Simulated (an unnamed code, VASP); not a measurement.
# AgBr: VASP beside the unnamed code

```xyz
2
Lattice="0.0000 2.8531 2.8531 2.8531 0.0000 2.8531 2.8531 2.8531 0.0000" Properties=species:S:1:pos:R:3 pbc="T T T"
Ag    0.0000    0.0000    0.0000
Br    2.8531    2.8531    2.8531
```

Change from the starting cell: functional lda, volume scaled by 0.96.

Alike in both runs: task single point; functional LDA; k mesh 7 × 7 × 7; occupations fermi-dirac, width 0.02 eV; no spin polarisation.

|  | VASP | unnamed code |
| --- | --- | --- |
| version | VASP 6.6.1 | unnamed code |
| potentials or method | VASP PAW LDA potentials, release 64 (Ag, Br), cutoff 500 eV | all-electron LAPW, scalar-relativistic |

|  | VASP | unnamed code | unnamed code less VASP |
| --- | --- | --- | --- |
| pressure (GPa) | -3.4 | -3.4 | -0.07 |

LDA's correlation is that of Perdew and Zunger in VASP and of Perdew and Wang (1992) in the unnamed code. The unnamed code ran all-electron here, and VASP with PAW potentials.
